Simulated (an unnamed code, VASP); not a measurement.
# CdO in VASP and in the unnamed code

```
CELL_PARAMETERS angstrom
0.00000 2.35300 2.35300
2.35300 0.00000 2.35300
2.35300 2.35300 0.00000
ATOMIC_POSITIONS crystal
Cd 0.00000 0.00000 0.00000
O 0.50000 0.50000 0.50000
```

Alike in both runs: task single point; functional r2SCAN50; k mesh 4 × 4 × 4; occupations fermi-dirac, width 0.02 eV; no spin polarisation.

|  | VASP | unnamed code |
| --- | --- | --- |
| version | VASP 6.6.1 | unnamed code |
| potentials or method | VASP PAW PBE potentials, release 64 (Cd_sv_GW, O) | plane waves |
| plane-wave cutoff (eV) | 580 | 500 |
| valence electrons in the cell | 26 | 26 |

VASP gave:

| Item | Value |
| --- | --- |
| gap on the k mesh at the Fermi level (eV) | 4.21 |

Question: What did the unnamed code give for the same quantities?

Answer: gap on the k mesh at the Fermi level (eV): 4.12.

VASP's potentials were made for PBE, not for r2SCAN50. The functional is the same, so the differences come from potentials, cutoffs and numerics. The unnamed code's warnings: stress exchange threshold loose, stress scf threshold loose.

The k mesh is coarse, so the values compare programs but aren't converged.

Run times:

|  | VASP | unnamed code |
| --- | --- | --- |
| wall time | not given | 4.3 s |
| run on | 1 core | 4 threads |
| processor | AMD EPYC 7R13 (Zen 3) | Arm Neoverse V1 |
| launch command | `mpirun -np 1 vasp_std > vasp.out` | `dft run input.yaml --threads 4 --pin off --max-ram 3686MiB --backend cpu --events-out ev --progress --plain --runs-dir out` |

Each time is that of a single run on a host shared with other jobs, which can slow it. A run may also have computed things that aren't shown. The unnamed code was a development build.
